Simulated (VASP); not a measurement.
A run of VASP 6.6.1 is set up as follows.

Contents of INCAR:

```
SYSTEM = MoS2
ALGO = Normal ; EDIFF = 1E-6
ENCUT = 520 ; GGA = CA
ISIF = 2 ; ISMEAR = 0
LASPH = .TRUE. ; LCHARG = .FALSE.
LREAL = .FALSE. ; LWAVE = .FALSE.
NBANDS = 20 ; NELM = 100
PREC = Accurate ; SIGMA = 0.15
```

Contents of KPOINTS:

```
k-points
0
G
  12 12 2
  0 0 0
```

POSCAR

```
MoS2
1.0
    3.1841300000      0.0000000000      0.0000000000
   -1.5920600000      2.7575300000      0.0000000000
    0.0000000000      0.0000000000     17.3346000000
Mo S
1 2
Direct
    0.0062811506      0.0000000000      0.0000000000
    0.3333333333      0.6666666667      0.0894900000
    0.3333333333      0.6666666667      0.9105100000
```

Potentials or basis: VASP PAW LDA potentials, release 64 (Mo_sv, S).

The run is started by

```bash
$ cat potpaw_LDA.64/Mo_sv/POTCAR potpaw_LDA.64/S/POTCAR > POTCAR
$ mpirun -np 1 vasp_std > vasp.out
```

(1) Estimate the largest force.

(2) Predict the band gap on the k mesh.

Results:

(1) 0.421 eV/Å.

(2) 1.59 eV (least direct gap 1.66 eV).

Caveat: there is no dipole correction, which matters where the two faces differ.

Timing: the LDA single point behind this (3 atoms in its input) took 13 min (wall time) on one MPI rank of Intel Xeon 8259CL. The host was shared with other jobs.
